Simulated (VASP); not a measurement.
# ZrO2 (t.b) (Fm-3m) in VASP: single point with PBE

Aim: the single point of ZrO2 (t.b) with PBE.

Program: VASP 6.6.1. These are calculated values, not measurements. Logs are shortened: lines on timing, memory, paths and dates and some standing lists are left out, and cuts for length are marked.

## Step 1: The cell of the first run

The structure is cubic, space group Fm-3m (No. 225). Conventional cell: a = 5.116 Å, b = 5.116 Å, c = 5.116 Å, α = 90.00°, β = 90.00°, γ = 90.00°. Zr (site symmetry m-3m) has 8 O at 2.22 Å within 2.9 Å. Within 2.9 Å of O (site symmetry -43m) lie 4 Zr at 2.22 Å and 6 O at 2.56 Å.

## Step 2: Single point, PBE

File INCAR:

```
SYSTEM = ZrO2
PREC = Accurate ; ENCUT = 600
EDIFF = 1E-6 ; ISMEAR = 0
SIGMA = 0.02 ; LREAL = .False.
LASPH = .True. ; NELM = 120
ALGO = Normal ; ISIF = 2
LWAVE = .False. ; LCHARG = .False.
GGA = PE ; NBANDS = 19
GGA_COMPAT = .False.
```

File KPOINTS:

```
Automatic mesh
0
Gamma
  8 8 8
  0 0 0
```

File POSCAR:

```
ZrO2
1.0
    0.0000000000      2.5579376426      2.5579376426
    2.5579376426      0.0000000000      2.5579376426
    2.5579376426      2.5579376426      0.0000000000
Zr O
1 2
Direct
    0.0000000000      0.0000000000      0.0000000000
    0.2500000000      0.2500000000      0.2500000000
    0.7500000000      0.7500000000      0.7500000000
```

Potentials or basis: VASP PAW PBE potentials, release 64 (Zr_sv, O).

Started as:

```sh
> cat potpaw_PBE.64/Zr_sv/POTCAR potpaw_PBE.64/O/POTCAR > POTCAR
> mpirun -np 1 vasp_std > vasp.out
```

OUTCAR:

```text
SYSTEM = ZrO2
   PREC = Accurate
   ENCUT = 600
   EDIFF = 1E-6
   ISMEAR = 0
   LREAL = .False.
   LASPH = .True.
   NELM = 120
   ISIF = 2
   GGA = PE

 ion  position               nearest neighbor table
   1  0.000  0.000  0.000-   3 2.22   3 2.22   3 2.22   2 2.22   3 2.22   2 2.22   2 2.22   2 2.22

   2  0.250  0.250  0.250-   1 2.22   1 2.22   1 2.22   1 2.22
   3  0.750  0.750  0.750-   1 2.22   1 2.22   1 2.22   1 2.22

  LATTYP: Found a face centered cubic cell.
 ALAT       =     5.1158752852

  Lattice vectors:

 A1 = (   0.0000000000,   2.5579376426,   2.5579376426)
 A2 = (   2.5579376426,   0.0000000000,   2.5579376426)
 A3 = (   2.5579376426,   2.5579376426,   0.0000000000)

Analysis of symmetry for initial positions (statically):
=====================================================================
 Subroutine PRICEL returns:
 Original cell was already a primitive cell.

 Routine SETGRP: Setting up the symmetry group for a
 face centered cubic supercell.

 Subroutine GETGRP returns: Found 48 space group operations
 (whereof 48 operations were pure point group operations)
 out of a pool of 48 trial point group operations.

The static configuration has the point symmetry O_h .

Analysis of symmetry for dynamics (positions and initial velocities):
=====================================================================
 Subroutine PRICEL returns:
 Original cell was already a primitive cell.

 Routine SETGRP: Setting up the symmetry group for a
 face centered cubic supercell.

 Subroutine GETGRP returns: Found 48 space group operations
 (whereof 48 operations were pure point group operations)
 out of a pool of 48 trial point group operations.

The dynamic configuration has the point symmetry O_h .

 Subroutine INISYM returns: Found 48 space group operations
 (whereof 48 operations are pure point group operations),
 and found     1 'primitive' translations

----------------------------------------------------------------------------------------

                                     Primitive cell

  volume of cell :      33.4734

  direct lattice vectors                    reciprocal lattice vectors
     0.000000000  2.557937643  2.557937643    -0.195469972  0.195469972  0.195469972
     2.557937643  0.000000000  2.557937643     0.195469972 -0.195469972  0.195469972
     2.557937643  2.557937643  0.000000000     0.195469972  0.195469972 -0.195469972

  length of vectors
     3.617470106  3.617470106  3.617470106     0.338563923  0.338563923  0.338563923

[... 83 lines left out ...]
   LREAL  =      F    real-space projection
   EDIFFG = 0.1E-04   stopping-criterion for IOM
   NSW    =      0    number of steps for IOM
   IBRION =     -1    ionic relax: 0-MD 1-quasi-New 2-CG
   NFREE  =      0    steps in history (QN), initial steepest desc. (CG)
   ISIF   =      2    stress and relaxation
   ISYM   =      2    0-nonsym 1-usesym 2-fastsym
   POTIM  = 0.5000    time-step for ionic-motion
   TEBEG  =    0.0;   TEEND  =   0.0 temperature during run
   PSTRESS=    0.0 pullay stress
   NELECT =      24.0000    total number of electrons
   NUPDOWN=      -1.0000    fix difference up-down
   EMIN   =  10.00;   EMAX   =-10.00  energy-range for DOS
   EFERMI =   0.00;   METHOD = LEGACY
   ISMEAR =     0;   SIGMA  =   0.02  broadening in eV -4-tet -1-fermi 0-gaus
   EFERMI_NEDOS =   21; number of points for ismear=-14 and -15
   IALGO  =     38    algorithm
   IMIX   =      4    mixing-type and parameters
     AMIX     =   0.40;   BMIX     =  1.00
     AMIX_MAG =   1.60;   BMIX_MAG =  1.00
  volume/ion in A,a.u.               =      11.16        75.30
  Fermi-wavevector in a.u.,A,eV,Ry     =   1.465251  2.768922 29.211162  2.146960
  Thomas-Fermi vector in A             =   2.581130
   LORBIT       =      0    0 simple, 1 ext, 2 COOP (PROOUT), +10 PAW based schemes
   GGA     = PE    functional components
   LHFCALC =     F    Hartree Fock is set to
   AEXX    =    0.0000 exact exchange contribution
   IVDW    =     0    specifies the selected vdW correction
   LEPSILON=     F    determine dielectric tensor
   LRPA    =     F    only Hartree local field effects (RPA)
 non-spin polarized calculation
 Gauss-broadening in eV      SIGMA  =   0.02
  energy-cutoff  :      600.00
  volume of cell :       33.47
 maximum number of plane-waves:      1139
 NGX is ok and might be reduce to    30
   NGX = 15   NGY = 15   NGZ = 15

 number of electron      23.9999994 magnetization

 Free energy of the ion-electron system (eV)
  ---------------------------------------------------
  ext. energy  EPLUGINS =         0.00000000
  ---------------------------------------------------
  free energy    TOTEN  =       -28.57332247 eV

  energy without entropy =      -28.57332247  energy(sigma->0) =      -28.57332247

 E-fermi :   7.1432     XC(G=0): -11.7009

 val. band max:        7.0504792944   @ k =   0.5000   0.5000   0.0000
 cond. band min:      10.3623161834   @ k =   0.0000   0.0000   0.0000
 fundamental gap:      3.3118368890
 Fermi energy:         7.1432062606

 k-point     1 :       0.0000    0.0000    0.0000
  band No.  band energies     occupation
      1     -41.1094      2.00000
      2     -18.9277      2.00000
      3     -18.9277      2.00000
      4     -18.9277      2.00000
      5     -11.0726      2.00000
      6      -8.5716      2.00000
[... 505 lines left out ...]
      6      -9.1686      2.00000
[... 11 lines left out ...]
     18      17.6358      0.00000
     19      21.3972      0.00000

 [... further k-points ...]

------------------------ aborting loop because EDIFF is reached ----------------------------------------

  FORCE on cell =-STRESS in cart. coord.  units (eV):
  Direction    XX          YY          ZZ          XY          YZ          ZX
  --------------------------------------------------------------------------------------
  -------------------------------------------------------------------------------------
  Total        0.0143539      0.0143539      0.0143539     -0.0000000     -0.0000000      0.0000000
  in kB        0.6870379      0.6870379      0.6870379     -0.0000000     -0.0000000      0.0000000
  external PRESSURE =       0.6870379 kB  Pullay stress =       0.0000000 kB

 VOLUME and BASIS-vectors are now :
 -----------------------------------------------------------------------------
  energy-cutoff  :      600.00
  volume of cell :       33.47
      direct lattice vectors                 reciprocal lattice vectors
     0.000000000  2.557937643  2.557937643    -0.195469972  0.195469972  0.195469972
     2.557937643  0.000000000  2.557937643     0.195469972 -0.195469972  0.195469972
     2.557937643  2.557937643  0.000000000     0.195469972  0.195469972 -0.195469972

 POSITION                                       TOTAL-FORCE (eV/Angst)
 -----------------------------------------------------------------------------------
      0.00000      0.00000      0.00000        -0.000000     -0.000000     -0.000000
      1.27897      1.27897      1.27897         0.000000      0.000000     -0.000000
      3.83691      3.83691      3.83691         0.000000      0.000000      0.000000
 -----------------------------------------------------------------------------------
    total drift:                                0.000000     -0.000000      0.000000

  FREE ENERGIE OF THE ION-ELECTRON SYSTEM (eV)
  ---------------------------------------------------
  free  energy   TOTEN  =       -28.5733224694 eV

  energy  without entropy=      -28.5733224694  energy(sigma->0) =      -28.57332247
```

OSZICAR:

```text
N       E                     dE             d eps       ncg     rms          rms(c)
DAV:   1     0.194537119741E+03    0.19454E+03   -0.15412E+04  1102   0.145E+03
DAV:   2    -0.251070696351E+02   -0.21964E+03   -0.21242E+03  1374   0.362E+02
DAV:   3    -0.347658653060E+02   -0.96588E+01   -0.96005E+01  1630   0.712E+01
DAV:   4    -0.349487112222E+02   -0.18285E+00   -0.18252E+00  1471   0.791E+00
DAV:   5    -0.349513289156E+02   -0.26177E-02   -0.26175E-02  1366   0.887E-01    0.235E+01
DAV:   6    -0.286795795110E+02    0.62717E+01   -0.23448E+01  1172   0.395E+01    0.810E+00
DAV:   7    -0.286073398614E+02    0.72240E-01   -0.10276E+00  1324   0.784E+00    0.654E+00
DAV:   8    -0.285909260704E+02    0.16414E-01   -0.36928E-01  1207   0.566E+00    0.275E+00
DAV:   9    -0.285720825926E+02    0.18843E-01   -0.54176E-02  1214   0.210E+00    0.345E-01
DAV:  10    -0.285734774480E+02   -0.13949E-02   -0.60075E-03  1272   0.725E-01    0.322E-01
DAV:  11    -0.285732909734E+02    0.18647E-03   -0.81733E-04  1213   0.287E-01    0.342E-02
DAV:  12    -0.285733309932E+02   -0.40020E-04   -0.91134E-05  1202   0.721E-02    0.505E-02
DAV:  13    -0.285733217027E+02    0.92904E-05   -0.30334E-05  1344   0.424E-02    0.581E-03
DAV:  14    -0.285733230056E+02   -0.13029E-05   -0.39622E-06  1232   0.197E-02    0.131E-02
DAV:  15    -0.285733224694E+02    0.53618E-06   -0.11793E-06   957   0.103E-02
   1 F= -.28573322E+02 E0= -.28573322E+02  d E =-.305373E-13
```

stdout:

```text
POSCAR found type information on POSCAR ZrO
 POSCAR found :  2 types and       3 ions
 scaLAPACK will be used
 LDA part: xc-table for (Slater+PW92), standard interpolation
 POSCAR, INCAR and KPOINTS ok, starting setup
 FFT: planning ... GRIDC
 FFT: planning ... GRID_SOFT
 FFT: planning ... GRID
 WAVECAR not read
 entering main loop
```

Run time: 26 s. Hardware: 1 thread of Intel Xeon Platinum 8375C at 2.90GHz (Ice Lake), shared host; peak memory 0.17 GiB.

Results:

| Property | Result |
| --- | --- |
| Free energy | -28.5733 eV |
| Pressure | 0.1 GPa |
| Band gap on the k mesh | 3.31 eV, indirect (least direct gap 3.74 eV) |

Levels at points of the mesh, in eV from the valence-band top:
```tsv
k point	band 10	band 11	band 12	band 13	band 14	band 15
(0.00, 0.00, 0.00)	-0.53	-0.53	-0.53	3.31	3.31	6.47
(0.50, 0.00, 0.00)	-2.46	-1.63	-1.63	3.93	3.93	5.95
(0.50, 0.50, 0.00)	-1.49	-1.49	0.00	3.74	4.66	5.69
```
